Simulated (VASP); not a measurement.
# Si (P42_12) in VASP: further runs

The runs below take Si through single point, with PBE.

All numbers are computed with VASP 6.6.1; they aren't measurements. Logs are shortened: lines on timing, memory, paths and dates and some standing lists are left out, and cuts for length are marked.

## (1) The cell of the first run

The structure is tetragonal, space group P42_12 (No. 90). Conventional cell: a = 6.409 Å, b = 6.409 Å, c = 5.275 Å, α = 90.00°, β = 90.00°, γ = 90.00°. Within 3.2 Å of Si (site symmetry 1) lie 6 Si at 2.36 to 3.11 Å. Si (site symmetry 222) has 4 Si at 2.36 Å within 3.1 Å.

The cell was generated, and may not be a known phase.

## (2) Single point, PBE

The input, INCAR:

```
PREC = Accurate
ENCUT = 520
EDIFF = 1E-6
ISMEAR = 0
SIGMA = 0.1
LREAL = False
LASPH = True
NELM = 60
ALGO = Normal
ISIF = 2
LWAVE = False
LCHARG = False
GGA = PE
NBANDS = 31
```

The input, KPOINTS:

```
regular mesh
0
Gamma
  4 4 4
```

The input, POSCAR:

```
Si
1.0
    6.4093345308      0.0000000000      0.0000000000
    0.0000000000      6.4093345308      0.0000000000
    0.0000000000      0.0000000000      5.2750723863
Si
10
Direct
    0.0450375584      0.7614542793      0.3375865148
    0.9549624416      0.2385457207      0.3375865148
    0.7385457207      0.5450375584      0.3375865148
    0.2614542793      0.4549624416      0.3375865148
    0.4549624416      0.2614542793      0.6624134852
    0.5450375584      0.7385457207      0.6624134852
    0.7614542793      0.0450375584      0.6624134852
    0.2385457207      0.9549624416      0.6624134852
    0.0000000000      0.0000000000      0.0000000000
    0.5000000000      0.5000000000      0.0000000000
```

Potentials or basis: VASP PAW PBE potentials, release 64 (Si).

On the command line:

```console
$ cat potpaw_PBE.64/Si/POTCAR > POTCAR
$ mpirun -np 1 vasp_std > vasp.out
```

OUTCAR:

```text
PREC = Accurate
   ENCUT = 520
   EDIFF = 1E-6
   ISMEAR = 0
   LREAL = False
   LASPH = True
   NELM = 60
   ISIF = 2
   GGA = PE

 ion  position               nearest neighbor table
   1  0.045  0.761  0.338-   9 2.36   4 2.40   3 2.40   8 2.45   7 3.09   2 3.11
   2  0.955  0.239  0.338-   9 2.36   4 2.40   3 2.40   7 2.45   8 3.09   1 3.11
   3  0.739  0.545  0.338-  10 2.36   2 2.40   1 2.40   6 2.45   5 3.09   4 3.11
   4  0.261  0.455  0.338-  10 2.36   2 2.40   1 2.40   5 2.45   6 3.09   3 3.11
   5  0.455  0.261  0.662-  10 2.36   8 2.40   7 2.40   4 2.45   3 3.09   6 3.11
   6  0.545  0.739  0.662-  10 2.36   8 2.40   7 2.40   3 2.45   4 3.09   5 3.11
   7  0.761  0.045  0.662-   9 2.36   6 2.40   5 2.40   2 2.45   1 3.09   8 3.11
   8  0.239  0.955  0.662-   9 2.36   6 2.40   5 2.40   1 2.45   2 3.09   7 3.11
   9  0.000  0.000  0.000-   1 2.36   2 2.36   7 2.36   8 2.36
  10  0.500  0.500  0.000-   3 2.36   4 2.36   5 2.36   6 2.36

  LATTYP: Found a simple tetragonal cell.
 ALAT       =     6.4093345308
 C/A-ratio  =     0.8230296548

  Lattice vectors:

 A1 = (   6.4093345308,   0.0000000000,   0.0000000000)
 A2 = (   0.0000000000,   6.4093345308,   0.0000000000)
 A3 = (   0.0000000000,   0.0000000000,   5.2750723863)

Analysis of symmetry for initial positions (statically):
=====================================================================
 Subroutine PRICEL returns:
 Original cell was already a primitive cell.

 Routine SETGRP: Setting up the symmetry group for a
 simple tetragonal supercell.

 Subroutine GETGRP returns: Found  8 space group operations
 (whereof  4 operations were pure point group operations)
 out of a pool of 16 trial point group operations.

The static configuration has the point symmetry D_2 .
 The point group associated with its full space group is D_4 .

Analysis of symmetry for dynamics (positions and initial velocities):
=====================================================================
 Subroutine PRICEL returns:
 Original cell was already a primitive cell.

 Routine SETGRP: Setting up the symmetry group for a
 simple tetragonal supercell.

 Subroutine GETGRP returns: Found  8 space group operations
 (whereof  4 operations were pure point group operations)
 out of a pool of 16 trial point group operations.

The dynamic configuration has the point symmetry D_2 .
 The point group associated with its full space group is D_4 .

 Subroutine INISYM returns: Found  8 space group operations
 (whereof  4 operations are pure point group operations),
 and found     1 'primitive' translations

----------------------------------------------------------------------------------------

                                     Primitive cell

  volume of cell :     216.6977

  direct lattice vectors                    reciprocal lattice vectors
     6.409334531  0.000000000  0.000000000     0.156022438  0.000000000  0.000000000
     0.000000000  6.409334531  0.000000000     0.000000000  0.156022438  0.000000000
     0.000000000  0.000000000  5.275072386     0.000000000  0.000000000  0.189570858

  length of vectors
     6.409334531  6.409334531  5.275072386     0.156022438  0.156022438  0.189570858

  position of ions in fractional coordinates (direct lattice)
     0.045037558  0.761454279  0.337586515
     0.954962442  0.238545721  0.337586515
     0.738545721  0.545037558  0.337586515
     0.261454279  0.454962442  0.337586515
     0.454962442  0.261454279  0.662413485
     0.545037558  0.738545721  0.662413485
     0.761454279  0.045037558  0.662413485
     0.238545721  0.954962442  0.662413485
     0.000000000  0.000000000  0.000000000
     0.500000000  0.500000000  0.000000000

  ion indices of the primitive-cell ions
   primitive index   ion index
                 1           1
                 2           2
                 3           3
                 4           4
                 5           5
                 6           6
                 7           7
                 8           8
                 9           9
                10          10

----------------------------------------------------------------------------------------

 KPOINTS: regular mesh

Automatic generation of k-mesh.
 Grid dimensions read from file:
 generate k-points for:    4    4    4

 Generating k-lattice:

  Cartesian coordinates                     Fractional coordinates (reciprocal lattice)
     0.039005610  0.000000000  0.000000000     0.250000000  0.000000000  0.000000000
     0.000000000  0.039005610  0.000000000     0.000000000  0.250000000  0.000000000
     0.000000000  0.000000000  0.047392715     0.000000000  0.000000000  0.250000000

  Length of vectors
     0.039005610  0.039005610  0.047392715

  Shift w.r.t. Gamma in fractional coordinates (k-lattice)
     0.000000000  0.000000000  0.000000000

 Subroutine IBZKPT returns following result:
 ===========================================

 Found     18 irreducible k-points:

 Following reciprocal coordinates:
            Coordinates               Weight
  0.000000  0.000000  0.000000      1.000000
  0.250000  0.000000  0.000000      4.000000
  0.500000  0.000000  0.000000      2.000000
  0.250000  0.250000  0.000000      4.000000
  0.500000  0.250000  0.000000      4.000000
  0.500000  0.500000  0.000000      1.000000
[... 10 lines left out ...]
  0.500000  0.250000  0.500000      4.000000
  0.500000  0.500000  0.500000      1.000000
   k-points           NKPTS =     18   k-points in BZ     NKDIM =     18   number of bands    NBANDS=     31
   number of dos      NEDOS =    301   number of ions     NIONS =     10
   total plane-waves  NPLWV =  92160
   dimension x,y,z NGX =    48 NGY =   48 NGZ =   40
   dimension x,y,z NGXF=    96 NGYF=   96 NGZF=   80
   ions per type =              10
   NGX,Y,Z   is equivalent  to a cutoff of  12.45, 12.45, 12.61 a.u.
   NGXF,Y,Z  is equivalent  to a cutoff of  24.90, 24.90, 25.21 a.u.
 SYSTEM =  unknown system
   PREC   = accura    normal or accurate (medium, high low for compatibility)
   ISTART =      0    job   : 0-new  1-cont  2-samecut
   ICHARG =      2    charge: 1-file 2-atom 10-const
   ISPIN  =      1    spin polarized calculation?
   LNONCOLLINEAR =      F non collinear calculations
   LSORBIT =      F    spin-orbit coupling
   LASPH  =      T    aspherical Exc in radial PAW
   ENCUT  =  520.0 eV  38.22 Ry    6.18 a.u.  11.92 11.92  9.81*2*pi/ulx,y,z
   NELM   =     60;   NELMIN=  2; NELMDL= -5     # of ELM steps
   EDIFF  = 0.1E-05   stopping-criterion for ELM
   LREAL  =      F    real-space projection
   EDIFFG = 0.1E-04   stopping-criterion for IOM
   NSW    =      0    number of steps for IOM
   IBRION =     -1    ionic relax: 0-MD 1-quasi-New 2-CG
   NFREE  =      0    steps in history (QN), initial steepest desc. (CG)
   ISIF   =      2    stress and relaxation
   ISYM   =      2    0-nonsym 1-usesym 2-fastsym
   POTIM  = 0.5000    time-step for ionic-motion
   TEBEG  =    0.0;   TEEND  =   0.0 temperature during run
   PSTRESS=    0.0 pullay stress
   NELECT =      40.0000    total number of electrons
   NUPDOWN=      -1.0000    fix difference up-down
   EMIN   =  10.00;   EMAX   =-10.00  energy-range for DOS
   EFERMI =   0.00;   METHOD = LEGACY
   ISMEAR =     0;   SIGMA  =   0.10  broadening in eV -4-tet -1-fermi 0-gaus
   EFERMI_NEDOS =   21; number of points for ismear=-14 and -15
   IALGO  =     38    algorithm
   IMIX   =      4    mixing-type and parameters
     AMIX     =   0.40;   BMIX     =  1.00
     AMIX_MAG =   1.60;   BMIX_MAG =  1.00
  volume/ion in A,a.u.               =      21.67       146.23
  Fermi-wavevector in a.u.,A,eV,Ry     =   0.932131  1.761471 11.821657  0.868867
  Thomas-Fermi vector in A             =   2.058696
   LORBIT       =      0    0 simple, 1 ext, 2 COOP (PROOUT), +10 PAW based schemes
   GGA     = PE    functional components
   LHFCALC =     F    Hartree Fock is set to
   AEXX    =    0.0000 exact exchange contribution
   IVDW    =     0    specifies the selected vdW correction
   LEPSILON=     F    determine dielectric tensor
   LRPA    =     F    only Hartree local field effects (RPA)
 non-spin polarized calculation
 Gauss-broadening in eV      SIGMA  =   0.10
  energy-cutoff  :      520.00
  volume of cell :      216.70
 maximum number of plane-waves:      5896
 NGX is ok and might be reduce to    48

 number of electron      40.0000001 magnetization

 Free energy of the ion-electron system (eV)
  ---------------------------------------------------
  ext. energy  EPLUGINS =         0.00000000
  ---------------------------------------------------
  free energy    TOTEN  =       -50.18338371 eV

  energy without entropy =      -50.17819100  energy(sigma->0) =      -50.18078735

 E-fermi :   5.3791     XC(G=0):  -8.9610

 val. band max:        5.3298235016   @ k =   0.2500   0.0000   0.5000
 cond. band min:       5.5138111031   @ k =   0.2500   0.0000   0.0000
 fundamental gap:      0.1839876015
 Fermi energy:         5.3790839706

 k-point     1 :       0.0000    0.0000    0.0000
  band No.  band energies     occupation
      1      -6.9437      2.00000
      2      -4.8428      2.00000
      3      -4.0572      2.00000
      4      -3.2237      2.00000
      5      -3.2237      2.00000
      6      -2.0540      2.00000
[... 23 lines left out ...]
     30       8.6930      0.00000
     31       8.6930      0.00000

 k-point     2 :       0.2500    0.0000    0.0000
  band No.  band energies     occupation
      1      -6.7521      2.00000
      2      -5.3637      2.00000
      3      -4.0992      2.00000
      4      -3.1438      2.00000
      5      -2.5245      2.00000
      6      -2.4605      2.00000
[... 23 lines left out ...]
     30       9.2674      0.00000
     31       9.6353      0.00000

 k-point     3 :       0.5000    0.0000    0.0000
  band No.  band energies     occupation
      1      -6.1940      2.00000
      2      -6.1940      2.00000
      3      -3.6052      2.00000
      4      -3.6052      2.00000
      5      -2.4403      2.00000
      6      -2.4403      2.00000
[... 23 lines left out ...]
     30       9.2418      0.00000
     31       9.7383      0.00000

 k-point     4 :       0.2500    0.2500    0.0000
  band No.  band energies     occupation
      1      -6.5645      2.00000
      2      -5.4179      2.00000
      3      -4.6173      2.00000
      4      -3.5019      2.00000
      5      -2.3422      2.00000
      6      -1.9091      2.00000
[... 23 lines left out ...]
     30       9.3168      0.00000
     31       9.9502      0.00000

 k-point     5 :       0.5000    0.2500    0.0000
  band No.  band energies     occupation
      1      -6.0308      2.00000
      2      -6.0308      2.00000
      3      -4.3255      2.00000
      4      -4.3255      2.00000
      5      -1.8239      2.00000
      6      -1.8239      2.00000
[... 23 lines left out ...]
     30       9.1989      0.00000
     31       9.4596      0.00000
[... 338 lines left out ...]
     30       8.9567      0.00000
     31       9.3469      0.00000

 k-point    16 :       0.2500    0.2500    0.5000
  band No.  band energies     occupation
      1      -5.9056      2.00000
      2      -5.1519      2.00000
      3      -4.3621      2.00000
      4      -4.1037      2.00000
      5      -3.7508      2.00000
      6      -3.0626      2.00000
[... 23 lines left out ...]
     30       8.7666      0.00000
     31       9.2028      0.00000

 k-point    17 :       0.5000    0.2500    0.5000
  band No.  band energies     occupation
      1      -5.3702      2.00000
      2      -5.3702      2.00000
      3      -4.4590      2.00000
      4      -4.4590      2.00000
      5      -3.6965      2.00000
      6      -3.6965      2.00000
[... 23 lines left out ...]
     30       8.9302      0.00000
     31       9.4390      0.00000

 k-point    18 :       0.5000    0.5000    0.5000
  band No.  band energies     occupation
      1      -4.7907      2.00000
      2      -4.7907      2.00000
      3      -4.7579      2.00000
      4      -4.7579      2.00000
      5      -4.3507      2.00000
      6      -4.3507      2.00000
[... 23 lines left out ...]
     30       8.7481      0.00000
     31       9.5935      0.00000

------------------------ aborting loop because EDIFF is reached ----------------------------------------

  FORCE on cell =-STRESS in cart. coord.  units (eV):
  Direction    XX          YY          ZZ          XY          YZ          ZX
  --------------------------------------------------------------------------------------
  -------------------------------------------------------------------------------------
  Total       -0.0309869     -0.0309869      0.0086566      0.0000000      0.0000000      0.0000000
  in kB       -0.2291052     -0.2291052      0.0640032      0.0000000      0.0000000      0.0000000
  external PRESSURE =      -0.1314024 kB  Pullay stress =       0.0000000 kB

 VOLUME and BASIS-vectors are now :
 -----------------------------------------------------------------------------
  energy-cutoff  :      520.00
  volume of cell :      216.70
      direct lattice vectors                 reciprocal lattice vectors
     6.409334531  0.000000000  0.000000000     0.156022438  0.000000000  0.000000000
     0.000000000  6.409334531  0.000000000     0.000000000  0.156022438  0.000000000
     0.000000000  0.000000000  5.275072386     0.000000000  0.000000000  0.189570858

 POSITION                                       TOTAL-FORCE (eV/Angst)
 -----------------------------------------------------------------------------------
      0.28866      4.88042      1.78079         0.006747     -0.008112      0.003313
      6.12067      1.52892      1.78079        -0.006747      0.008112      0.003313
      4.73359      3.49333      1.78079         0.008112      0.006747      0.003313
      1.67575      2.91601      1.78079        -0.008112     -0.006747      0.003313
      2.91601      1.67575      3.49428        -0.006747     -0.008112     -0.003313
      3.49333      4.73359      3.49428         0.006747      0.008112     -0.003313
      4.88042      0.28866      3.49428        -0.008112      0.006747     -0.003313
      1.52892      6.12067      3.49428         0.008112     -0.006747     -0.003313
      0.00000      0.00000      0.00000         0.000000      0.000000     -0.000000
      3.20467      3.20467      0.00000         0.000000      0.000000     -0.000000
 -----------------------------------------------------------------------------------
    total drift:                                0.000000     -0.000000     -0.000000

  FREE ENERGIE OF THE ION-ELECTRON SYSTEM (eV)
  ---------------------------------------------------
  free  energy   TOTEN  =       -50.1833837077 eV

  energy  without entropy=      -50.1781909986  energy(sigma->0) =      -50.18078735
```

Run time: 55 s. Hardware: 1 thread of Intel Xeon 6975P-C (Granite Rapids), shared host; peak memory 0.32 GiB.

Results:

| Item | Value |
| --- | --- |
| Free energy | -50.1834 eV |
| Pressure | 0.0 GPa |
| Largest force | 0.011 eV/Å |
| Band gap on the k mesh | zero (bands 20 and 21 overlap by 0.36 eV) |

Forces on the atoms (eV/Å):
```
Si   0.007 -0.008  0.003
Si  -0.007  0.008  0.003
Si   0.008  0.007  0.003
Si  -0.008 -0.007  0.003
Si  -0.007 -0.008 -0.003
Si   0.007  0.008 -0.003
Si  -0.008  0.007 -0.003
Si   0.008 -0.007 -0.003
Si   0.000  0.000  0.000
Si   0.000  0.000  0.000
```

Levels at points of the mesh, in eV from the Fermi level:
| k point | band 16 | band 17 | band 18 | band 19 | band 20 | band 21 | band 22 | band 23 | band 24 | band 25 |
| --- | --- | --- | --- | --- | --- | --- | --- | --- | --- | --- |
| (0.00, 0.00, 0.00) | -1.78 | -1.78 | -0.63 | -0.63 | -0.56 | 0.28 | 0.91 | 0.91 | 1.39 | 2.06 |
| (0.50, 0.00, 0.00) | -2.33 | -1.91 | -1.91 | -1.34 | -1.34 | 0.19 | 0.19 | 0.67 | 0.67 | 2.49 |
| (0.50, 0.50, 0.00) | -3.15 | -2.75 | -2.75 | -0.83 | -0.83 | 1.06 | 1.06 | 1.63 | 1.63 | 1.96 |
| (0.00, 0.00, 0.50) | -2.83 | -1.43 | -0.62 | -0.56 | 0.19 | 0.19 | 1.46 | 1.77 | 1.97 | 2.24 |
| (0.50, 0.00, 0.50) | -2.41 | -1.28 | -1.28 | -0.11 | -0.11 | 0.66 | 0.66 | 1.78 | 1.78 | 2.18 |
| (0.50, 0.50, 0.50) | -2.90 | -1.61 | -1.61 | -1.02 | -1.02 | 0.67 | 0.67 | 1.17 | 1.17 | 2.16 |

Caveat: semilocal functionals underestimate gaps, and a narrow one can read as zero.

## (3) Single point, PBE

This run uses another cell than the first one, of 17.00 Å³/atom.

The input, INCAR:

```
SYSTEM = Si
PREC     = Accurate       ! precision mode
ENCUT    = 520            ! plane-wave cutoff, eV
EDIFF    = 1E-7           ! SCF threshold, eV
ISMEAR   = 0              ! smearing method
SIGMA    = 0.1            ! smearing width, eV
LREAL    = .False.        ! projectors in reciprocal space
LASPH    = .True.         ! aspherical terms in the spheres
NELM     = 60             ! most SCF steps
ALGO     = Normal         ! electronic algorithm
ISIF     = 2              ! what is computed and relaxed
LWAVE    = .False.        ! write WAVECAR
LCHARG   = .True.         ! write CHGCAR
GGA      = PE             ! functional
LELF     = .True.         ! ELF
LVHAR    = .True.       
NBANDS   = 31             ! bands
```

The input, KPOINTS:

```
Automatic mesh
0
Gamma
  4 4 4
  0 0 0
```

The input, POSCAR:

```
Si
1.0
    6.2721933000      0.0000000000      0.0000000000
    0.0000000000      6.2721933000      0.0000000000
    0.0000000000      0.0000000000      4.3209753500
Si
10
Direct
    0.0522067900      0.7431133300      0.3319454500
    0.9477932100      0.2568866700      0.3319454500
    0.7568866700      0.5522067900      0.3319454500
    0.2431133300      0.4477932100      0.3319454500
    0.4477932100      0.2431133300      0.6680545500
    0.5522067900      0.7568866700      0.6680545500
    0.7431133300      0.0522067900      0.6680545500
    0.2568866700      0.9477932100      0.6680545500
    0.0000000000      0.0000000000      0.0000000000
    0.5000000000      0.5000000000      0.0000000000
```

Potentials or basis: VASP PAW PBE potentials, release 64 (Si).

On the command line:

```console
$ cat potpaw_PBE.64/Si/POTCAR > POTCAR
$ mpirun -np 1 vasp_std > vasp.out
```

Wall time 47 s (1 thread of Intel Xeon 6975P-C (Granite Rapids), shared host); peak memory 0.27 GiB.

Results (log left out):

```yaml
Free_energy: -46.2434 eV
Pressure: 27.9 GPa
Largest_force: 1.083 eV/Å
Band_gap_on_the_k_mesh: zero (bands 20 and 21 overlap by 0.19 eV)
```

Forces in eV/Å, atoms in the order of the input:
```
Si   0.288  0.652  0.816
Si  -0.288 -0.652  0.816
Si  -0.652  0.288  0.816
Si   0.652 -0.288  0.816
Si  -0.288  0.652 -0.816
Si   0.288 -0.652 -0.816
Si   0.652  0.288 -0.816
Si  -0.652 -0.288 -0.816
Si   0.000  0.000  0.000
Si   0.000  0.000  0.000
```

Stress tensor (GPa, compression positive):
```
29.10  0.00  0.00
 0.00 29.10  0.00
 0.00  0.00 25.47
```

Levels at points of the mesh, in eV from the Fermi level:
```csv
k point,band 18,band 19,band 20,band 21,band 22,band 23
"(0.00, 0.00, 0.00)",-0.32,-0.32,-0.31,0.14,1.14,1.35
"(0.50, 0.00, 0.00)",-1.52,-1.23,-1.23,0.15,0.15,1.26
"(0.50, 0.50, 0.00)",-2.88,-0.36,-0.36,1.20,1.20,1.95
"(0.00, 0.00, 0.50)",-1.59,-0.05,-0.05,2.01,2.19,2.23
"(0.50, 0.00, 0.50)",-0.59,0.11,0.11,0.44,0.44,1.49
"(0.50, 0.50, 0.50)",-1.35,-0.65,-0.65,0.21,0.21,0.45
```

Caveat: the k points lie up to 0.36 Å⁻¹ apart; semilocal functionals underestimate gaps, and a narrow one can read as zero; forces of over 1 eV/Å act on the atoms, so gaps and moduli don't describe the material at rest.

The gap in the log of VASP goes by the Fermi energy; the results here count the filled bands.